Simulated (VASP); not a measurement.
# NiO (Fm-3m) in VASP: notebook

The runs below take NiO through single point, with PBE+D3(BJ)+U.

Everything below comes from runs of VASP 6.6.1. Logs are shortened: lines on timing, memory, paths and dates and some standing lists are left out, and cuts for length are marked.

**1. The cell of the first run**

It takes space group Fm-3m (No. 225, cubic). Conventional cell: a = 4.172 Å, b = 4.172 Å, c = 4.172 Å, α = 90.00°, β = 90.00°, γ = 90.00°. Ni (site symmetry m-3m) has 6 O at 2.09 Å within 2.8 Å. Within 2.8 Å of O (site symmetry m-3m) lie 6 Ni at 2.09 Å.

**2. Single point, PBE+D3(BJ)+U, collinear spin, ferromagnetic start**

File INCAR:

```
SYSTEM = NiO
PREC = Accurate
ENCUT = 600
EDIFF = 1E-6
ISMEAR = -1
SIGMA = 0.15
LREAL = .False.
LASPH = .True.
NELM = 200
ALGO = Normal
ISIF = 2
LWAVE = .False.
LCHARG = .True.
ISPIN = 2
MAGMOM = 2 0
LORBIT = 11
LMAXMIX = 4
LDAU = .True.
LDAUTYPE = 2
LDAUL = 2 -1
LDAUU = 4.5 0
LDAUJ = 0 0
LDAUPRINT = 1
GGA = PE
IVDW = 12
LELF = .True.
LVHAR = .True.
NBANDS = 19
GGA_COMPAT = .False.
```

File KPOINTS:

```
Automatic mesh
0
Gamma
  13 13 13
  0 0 0
```

File POSCAR:

```
NiO
1.0
    0.0000000000      2.0859000000      2.0859000000
    2.0859000000      0.0000000000      2.0859000000
    2.0859000000      2.0859000000      0.0000000000
Ni O
1 1
Direct
    0.0000000000      0.0000000000      0.0000000000
    0.5000000000      0.5000000000      0.5000000000
```

Potentials or basis: VASP PAW PBE potentials, release 64 (Ni, O).

Started as:

```sh
> cat potpaw_PBE.64/Ni/POTCAR potpaw_PBE.64/O/POTCAR > POTCAR
> mpirun -np 1 vasp_std > vasp.out
```

OUTCAR:

```text
SYSTEM = NiO
   PREC = Accurate
   ENCUT = 600
   EDIFF = 1E-6
   ISMEAR = -1
   LREAL = .False.
   LASPH = .True.
   NELM = 200
   ISIF = 2
   ISPIN = 2
   LORBIT = 11
   GGA = PE
   IVDW = 12
 IVDW          = 12

 ion  position               nearest neighbor table
   1  0.000  0.000  0.000-   2 2.09   2 2.09   2 2.09   2 2.09   2 2.09   2 2.09
   2  0.500  0.500  0.500-   1 2.09   1 2.09   1 2.09   1 2.09   1 2.09   1 2.09

  LATTYP: Found a face centered cubic cell.
 ALAT       =     4.1718000000

  Lattice vectors:

 A1 = (   0.0000000000,   2.0859000000,   2.0859000000)
 A2 = (   2.0859000000,   0.0000000000,   2.0859000000)
 A3 = (   2.0859000000,   2.0859000000,   0.0000000000)

Analysis of symmetry for initial positions (statically):
=====================================================================
 Subroutine PRICEL returns:
 Original cell was already a primitive cell.

 Routine SETGRP: Setting up the symmetry group for a
 face centered cubic supercell.

 Subroutine GETGRP returns: Found 48 space group operations
 (whereof 48 operations were pure point group operations)
 out of a pool of 48 trial point group operations.

The static configuration has the point symmetry O_h .

Analysis of symmetry for dynamics (positions and initial velocities):
=====================================================================
 Subroutine PRICEL returns:
 Original cell was already a primitive cell.

 Routine SETGRP: Setting up the symmetry group for a
 face centered cubic supercell.

 Subroutine GETGRP returns: Found 48 space group operations
 (whereof 48 operations were pure point group operations)
 out of a pool of 48 trial point group operations.

The dynamic configuration has the point symmetry O_h .

Analysis of structural, dynamic, and magnetic symmetry:
=====================================================================
 Subroutine PRICEL returns:
 Original cell was already a primitive cell.

 Routine SETGRP: Setting up the symmetry group for a
 face centered cubic supercell.

 Subroutine GETGRP returns: Found 48 space group operations
 (whereof 48 operations were pure point group operations)
 out of a pool of 48 trial point group operations.

The overall configuration has the point symmetry O_h .

 Subroutine INISYM returns: Found 48 space group operations
 (whereof 48 operations are pure point group operations),
 and found     1 'primitive' translations

----------------------------------------------------------------------------------------

                                     Primitive cell

  volume of cell :      18.1514

  direct lattice vectors                    reciprocal lattice vectors
     0.000000000  2.085900000  2.085900000    -0.239704684  0.239704684  0.239704684
     2.085900000  0.000000000  2.085900000     0.239704684 -0.239704684  0.239704684
     2.085900000  2.085900000  0.000000000     0.239704684  0.239704684 -0.239704684

  length of vectors
     2.949908070  2.949908070  2.949908070     0.415180691  0.415180691  0.415180691

  position of ions in fractional coordinates (direct lattice)
     0.000000000  0.000000000  0.000000000
     0.500000000  0.500000000  0.500000000

  ion indices of the primitive-cell ions
   primitive index   ion index
                 1           1
                 2           2

----------------------------------------------------------------------------------------

 KPOINTS: Automatic mesh

Automatic generation of k-mesh.
 Grid dimensions read from file:
 generate k-points for:   13   13   13

 Generating k-lattice:

  Cartesian coordinates                     Fractional coordinates (reciprocal lattice)
    -0.018438822  0.018438822  0.018438822     0.076923077  0.000000000  0.000000000
[... 63 lines left out ...]
   IBRION =     -1    ionic relax: 0-MD 1-quasi-New 2-CG
   NFREE  =      0    steps in history (QN), initial steepest desc. (CG)
   ISIF   =      2    stress and relaxation
   ISYM   =      2    0-nonsym 1-usesym 2-fastsym
   POTIM  = 0.5000    time-step for ionic-motion
   TEBEG  =    0.0;   TEEND  =   0.0 temperature during run
   PSTRESS=    0.0 pullay stress
   NELECT =      16.0000    total number of electrons
   NUPDOWN=      -1.0000    fix difference up-down
   EMIN   =  10.00;   EMAX   =-10.00  energy-range for DOS
   EFERMI =   0.00;   METHOD = LEGACY
   ISMEAR =    -1;   SIGMA  =   0.15  broadening in eV -4-tet -1-fermi 0-gaus
   EFERMI_NEDOS =   21; number of points for ismear=-14 and -15
   IALGO  =     38    algorithm
   IMIX   =      4    mixing-type and parameters
     AMIX     =   0.40;   BMIX     =  1.00
     AMIX_MAG =   1.60;   BMIX_MAG =  1.00
  volume/ion in A,a.u.               =       9.08        61.25
  Fermi-wavevector in a.u.,A,eV,Ry     =   1.569681  2.966267 33.523364  2.463898
  Thomas-Fermi vector in A             =   2.671527
   LORBIT       =     11    0 simple, 1 ext, 2 COOP (PROOUT), +10 PAW based schemes
 LDA+U is selected, type is set to LDAUTYPE =  2
   angular momentum for each species LDAUL =     2   -1
   U (eV)           for each species LDAUU =   4.5  0.0
   J (eV)           for each species LDAUJ =   0.0  0.0
   GGA     = PE    functional components
   LHFCALC =     F    Hartree Fock is set to
   AEXX    =    0.0000 exact exchange contribution
   IVDW    =    12    specifies the selected vdW correction
   LEPSILON=     F    determine dielectric tensor
   LRPA    =     F    only Hartree local field effects (RPA)
 spin polarized calculation
  energy-cutoff  :      600.00
  volume of cell :       18.15
 maximum number of plane-waves:       620
   NGX = 11   NGY = 11   NGZ = 11

atom =   1  type =  1  l = 2

 onsite density matrix

spin component  1

  0.9786  0.0000  0.0000 -0.0000  0.0000
  0.0000  0.9786  0.0000 -0.0000 -0.0000
  0.0000  0.0000  1.0294  0.0000  0.0000
 -0.0000 -0.0000  0.0000  0.9786 -0.0000
  0.0000 -0.0000  0.0000 -0.0000  1.0294

spin component  2

  0.9764  0.0000 -0.0000 -0.0000  0.0000
  0.0000  0.9764 -0.0000 -0.0000 -0.0000
 -0.0000 -0.0000  0.1616 -0.0000  0.0000
 -0.0000 -0.0000 -0.0000  0.9764  0.0000
  0.0000 -0.0000  0.0000  0.0000  0.1616

 occupancies and eigenvectors

  o =  0.1616  v =  0.0000  0.0000  0.0000  0.0000  0.0000  0.0000  0.0000 -0.0040 -0.0000  1.0000      0.0000  0.0000  0.0000  0.0000  0.0000  0.0000  0.0000  0.0000  0.0000  0.0000
  o =  0.1616  v =  0.0000  0.0000  0.0000  0.0000  0.0000  0.0000 -0.0000  1.0000  0.0000  0.0040      0.0000  0.0000  0.0000  0.0000  0.0000  0.0000  0.0000  0.0000  0.0000  0.0000
  o =  0.9764  v =  0.0000  0.0000  0.0000  0.0000  0.0000  1.0000  0.0000  0.0000  0.0000  0.0000      0.0000  0.0000  0.0000  0.0000  0.0000  0.0000  0.0000  0.0000  0.0000  0.0000
  o =  0.9764  v =  0.0000  0.0000  0.0000  0.0000  0.0000  0.0000 -0.6564  0.0000 -0.7544  0.0000      0.0000  0.0000  0.0000  0.0000  0.0000  0.0000  0.0000  0.0000  0.0000  0.0000
  o =  0.9764  v =  0.0000  0.0000  0.0000  0.0000  0.0000  0.0000 -0.7544 -0.0000  0.6564  0.0000      0.0000  0.0000  0.0000  0.0000  0.0000  0.0000  0.0000  0.0000  0.0000  0.0000
  o =  0.9786  v =  1.0000  0.0000  0.0000  0.0000  0.0000  0.0000  0.0000  0.0000  0.0000  0.0000      0.0000  0.0000  0.0000  0.0000  0.0000  0.0000  0.0000  0.0000  0.0000  0.0000
  o =  0.9786  v =  0.0000  0.3038  0.0000  0.9527 -0.0000  0.0000  0.0000  0.0000  0.0000  0.0000      0.0000  0.0000  0.0000  0.0000  0.0000  0.0000  0.0000  0.0000  0.0000  0.0000
  o =  0.9786  v =  0.0000 -0.9527  0.0000  0.3038 -0.0000  0.0000  0.0000  0.0000  0.0000  0.0000      0.0000  0.0000  0.0000  0.0000  0.0000  0.0000  0.0000  0.0000  0.0000  0.0000
  o =  1.0294  v =  0.0000 -0.0000 -0.0769  0.0000  0.9970  0.0000  0.0000  0.0000  0.0000  0.0000      0.0000  0.0000  0.0000  0.0000  0.0000  0.0000  0.0000  0.0000  0.0000  0.0000
  o =  1.0294  v =  0.0000 -0.0000 -0.9970  0.0000 -0.0769  0.0000  0.0000  0.0000  0.0000  0.0000      0.0000  0.0000  0.0000  0.0000  0.0000  0.0000  0.0000  0.0000  0.0000  0.0000

 number of electron      16.0000001 magnetization       1.9994885

 Free energy of the ion-electron system (eV)
  ---------------------------------------------------
  ext. energy  EPLUGINS =         0.00000000
  ---------------------------------------------------
  free energy    TOTEN  =       -10.41971197 eV

  energy without entropy =      -10.41926337  energy(sigma->0) =      -10.41948767

 E-fermi :   8.0277     XC(G=0): -12.6721

 val. band max:        7.1238968410   @ k =   0.4615   0.0000   0.0000
 cond. band min:       8.7579711030   @ k =   0.0000   0.0000   0.0000
 fundamental gap:      1.6340742620
 Fermi energy:         8.0277356977

 spin component 1

 k-point     1 :       0.0000    0.0000    0.0000
  band No.  band energies     occupation
      1     -12.1295      1.00000
      2       1.8130      1.00000
      3       1.8131      1.00000
      4       2.7744      1.00000
      5       2.7745      1.00000
      6       2.7745      1.00000
[... 1049 lines left out ...]
     18      38.0355      0.00000
     19      40.0414      0.00000

 [... further k-points ...]

------------------------ aborting loop because EDIFF is reached ----------------------------------------

 Edisp (eV)   -0.53264

 E8    (eV) :    -0.2024

  FORCE on cell =-STRESS in cart. coord.  units (eV):
  Direction    XX          YY          ZZ          XY          YZ          ZX
  --------------------------------------------------------------------------------------
  -------------------------------------------------------------------------------------
  Total       0.19190     0.19190     0.19190     0.00000     0.00000    -0.00000
  in kB      16.93862    16.93862    16.93862     0.00000     0.00000    -0.00000
  external pressure =       16.94 kB  Pullay stress =        0.00 kB

 VOLUME and BASIS-vectors are now :
 -----------------------------------------------------------------------------
  energy-cutoff  :      600.00
  volume of cell :       18.15
      direct lattice vectors                 reciprocal lattice vectors
     0.000000000  2.085900000  2.085900000    -0.239704684  0.239704684  0.239704684
     2.085900000  0.000000000  2.085900000     0.239704684 -0.239704684  0.239704684
     2.085900000  2.085900000  0.000000000     0.239704684  0.239704684 -0.239704684

 POSITION                                       TOTAL-FORCE (eV/Angst)
 -----------------------------------------------------------------------------------
      0.00000      0.00000      0.00000        -0.000000     -0.000000     -0.000000
      2.08590      2.08590      2.08590         0.000000      0.000000      0.000000
 -----------------------------------------------------------------------------------
    total drift:                                0.000000     -0.000000     -0.000000

  FREE ENERGIE OF THE ION-ELECTRON SYSTEM (eV)
  ---------------------------------------------------
  free  energy   TOTEN  =       -10.9523486110 eV

  energy  without entropy=      -10.9519000118  energy(sigma->0) =      -10.95212431

 total charge

# of ion       s       p       d       tot
------------------------------------------
    1        0.344   0.425   8.220   8.988
    2        1.545   3.479   0.000   5.025
--------------------------------------------------
tot          1.889   3.904   8.220  14.013

 magnetization (x)

# of ion       s       p       d       tot
------------------------------------------
    1        0.011   0.014   1.741   1.766
    2        0.021   0.193   0.000   0.214
--------------------------------------------------
tot          0.033   0.206   1.741   1.980
```

Wall time 2.5 min (1 thread of Intel Xeon 8259CL, shared host); peak memory 0.17 GiB.

Results:

| Item | Value |
| --- | --- |
| Free energy | -10.9523 eV |
| Pressure | 1.7 GPa |
| Band gap on the k mesh | 1.63 eV (least direct gap 2.42 eV) |
| Net moment | 2.00 μB per cell |
| Site moments | Ni +1.77; O +0.21 μB |
| Valence electrons inside the program's atomic spheres | Ni 8.99; O 5.03 |
| Dispersion energy per atom | -0.266 eV |

Levels at points of the mesh, in eV from the valence-band top:
Spin up:
```tsv
k point	band 6	band 7	band 8	band 9	band 10	band 11	band 12	band 13
(0.00, 0.00, 0.00)	-4.35	-1.80	-1.80	-1.80	2.47	18.31	18.31	18.31
```
Spin down:
```tsv
k point	band 5	band 6	band 7	band 8	band 9	band 10
(0.00, 0.00, 0.00)	-1.38	-1.38	-1.38	1.63	1.63	2.84
```

Eigenvalues of the final occupation matrices:
| site | spin | trace | eigenvalues |
| --- | --- | --- | --- |
| site 1 d | 1 | 4.99 | 0.98 0.98 0.98 1.03 1.03 |
| site 1 d | 2 | 3.25 | 0.16 0.16 0.98 0.98 0.98 |

Caveat: an odd mesh through Γ misses points on the zone boundary, where band edges can lie; a cell with one magnetic atom can't hold antiferromagnetic order, which such compounds often take.

**3. Single point, PBE+D3(BJ)+U, collinear spin, ferromagnetic start**

File INCAR:

```
SYSTEM = NiO
  PREC = Accurate
  ENCUT = 600
  EDIFF = 1E-6
  ISMEAR = -1
  SIGMA = 0.15
  LREAL = .False.
  LASPH = .True.
  NELM = 200
  ALGO = Normal
  ISIF = 2
  LWAVE = .False.
  LCHARG = .False.
  ISPIN = 2
  MAGMOM = 2 0
  LORBIT = 11
  LMAXMIX = 4
  LDAU = .True.
  LDAUTYPE = 2
  LDAUL = 2 -1
  LDAUU = 6 0
  LDAUJ = 0 0
  LDAUPRINT = 1
  GGA = PE
  IVDW = 12
  NBANDS = 19
  GGA_COMPAT = .False.
```

KPOINTS is that of step 2.

POSCAR is that of step 2.

Potentials or basis: VASP PAW PBE potentials, release 64 (Ni, O).

Started as:

```sh
> cat potpaw_PBE.64/Ni/POTCAR potpaw_PBE.64/O/POTCAR > POTCAR
> mpirun -np 1 vasp_std > vasp.out
```

OUTCAR:

```text
SYSTEM = NiO
   PREC = Accurate
   ENCUT = 600
   EDIFF = 1E-6
   ISMEAR = -1
   LREAL = .False.
   LASPH = .True.
   NELM = 200
   ISIF = 2
   ISPIN = 2
   LORBIT = 11
   GGA = PE
   IVDW = 12
 IVDW          = 12

 ion  position               nearest neighbor table
   1  0.000  0.000  0.000-   2 2.09   2 2.09   2 2.09   2 2.09   2 2.09   2 2.09
   2  0.500  0.500  0.500-   1 2.09   1 2.09   1 2.09   1 2.09   1 2.09   1 2.09

  LATTYP: Found a face centered cubic cell.
 ALAT       =     4.1718000000

  Lattice vectors:

 A1 = (   0.0000000000,   2.0859000000,   2.0859000000)
 A2 = (   2.0859000000,   0.0000000000,   2.0859000000)
[... 1310 lines left out ...]

 VOLUME and BASIS-vectors are now :
 -----------------------------------------------------------------------------
  energy-cutoff  :      600.00
  volume of cell :       18.15
      direct lattice vectors                 reciprocal lattice vectors
     0.000000000  2.085900000  2.085900000    -0.239704684  0.239704684  0.239704684
     2.085900000  0.000000000  2.085900000     0.239704684 -0.239704684  0.239704684
     2.085900000  2.085900000  0.000000000     0.239704684  0.239704684 -0.239704684

 POSITION                                       TOTAL-FORCE (eV/Angst)
 -----------------------------------------------------------------------------------
      0.00000      0.00000      0.00000        -0.000000      0.000000     -0.000000
      2.08590      2.08590      2.08590         0.000000     -0.000000      0.000000
 -----------------------------------------------------------------------------------
    total drift:                                0.000000     -0.000000     -0.000000

  FREE ENERGIE OF THE ION-ELECTRON SYSTEM (eV)
  ---------------------------------------------------
  free  energy   TOTEN  =       -10.7231210730 eV

  energy  without entropy=      -10.7230731730  energy(sigma->0) =      -10.72309712

 total charge

# of ion       s       p       d       tot
------------------------------------------
    1        0.345   0.428   8.227   9.000
    2        1.544   3.487   0.000   5.031
--------------------------------------------------
tot          1.889   3.916   8.227  14.032

 magnetization (x)

# of ion       s       p       d       tot
------------------------------------------
    1        0.012   0.013   1.792   1.817
    2        0.018   0.158   0.000   0.176
--------------------------------------------------
tot          0.030   0.172   1.792   1.993
```

OSZICAR:

```text
N       E                     dE             d eps       ncg     rms          rms(c)
DAV:   1     0.982189747008E+02    0.98219E+02   -0.82394E+03  6771   0.123E+03
DAV:   2    -0.321507337262E+01   -0.10143E+03   -0.88053E+02  6630   0.257E+02
DAV:   3    -0.987026530356E+01   -0.66552E+01   -0.64877E+01  7281   0.653E+01
DAV:   4    -0.993433499823E+01   -0.64070E-01   -0.64015E-01  7030   0.630E+00
DAV:   5    -0.993503395158E+01   -0.69895E-03   -0.69889E-03  7129   0.645E-01    0.159E+01
DAV:   6    -0.982466294273E+01    0.11037E+00   -0.11867E+01  7237   0.667E+01    0.188E+01
DAV:   7    -0.980515326656E+01    0.19510E-01   -0.14657E+00  6963   0.269E+01    0.931E+00
DAV:   8    -0.100680824066E+02   -0.26293E+00   -0.19624E-01  7642   0.595E+00    0.589E+00
DAV:   9    -0.101805657984E+02   -0.11248E+00   -0.70284E-02  7502   0.855E+00    0.668E-01
DAV:  10    -0.101901062134E+02   -0.95404E-02   -0.37697E-02  7487   0.242E+00    0.619E-01
DAV:  11    -0.101898083682E+02    0.29785E-03   -0.35475E-03  7640   0.134E+00    0.167E-01
DAV:  12    -0.101903707363E+02   -0.56237E-03   -0.47834E-04  6869   0.533E-01    0.684E-02
DAV:  13    -0.101904755662E+02   -0.10483E-03   -0.15316E-04  8652   0.237E-01    0.321E-02
DAV:  14    -0.101904844717E+02   -0.89055E-05   -0.45460E-05  7343   0.570E-02    0.933E-03
DAV:  15    -0.101904844322E+02    0.39454E-07   -0.10741E-06  6151   0.161E-02
   1 F= -.10723121E+02 E0= -.10723097E+02  d E =-.479000E-04  mag=     2.0000
```

stdout:

```text
POSCAR found type information on POSCAR NiO
 POSCAR found :  2 types and       2 ions
 scaLAPACK will be used
 LDA part: xc-table for (Slater+PW92), standard interpolation
 POSCAR, INCAR and KPOINTS ok, starting setup
 FFT: planning ... GRIDC
 FFT: planning ... GRID_SOFT
 FFT: planning ... GRID
 WAVECAR not read
 entering main loop
```

Run time: 2.5 min. Hardware: 1 thread of Intel Xeon 8259CL, shared host; peak memory 0.17 GiB.

What came out:

| Item | Value |
| --- | --- |
| Free energy | -10.7231 eV |
| Pressure | 0.1 GPa |
| Band gap on the k mesh | 2.43 eV (least direct gap 3.15 eV) |
| Net moment | 2.00 μB per cell |
| Site moments | Ni +1.82; O +0.18 μB |
| Valence electrons inside the program's atomic spheres | Ni 9.00; O 5.03 |
| Dispersion energy per atom | -0.266 eV |

Eigenvalues of the final occupation matrices:
```csv
site,spin,trace,eigenvalues
site 1 d,1,5.02,0.98 0.98 0.98 1.04 1.04
site 1 d,2,3.23,0.14 0.14 0.98 0.98 0.98
```

Caveat: an odd mesh through Γ misses points on the zone boundary, where band edges can lie; a cell with one magnetic atom can't hold antiferromagnetic order, which such compounds often take.
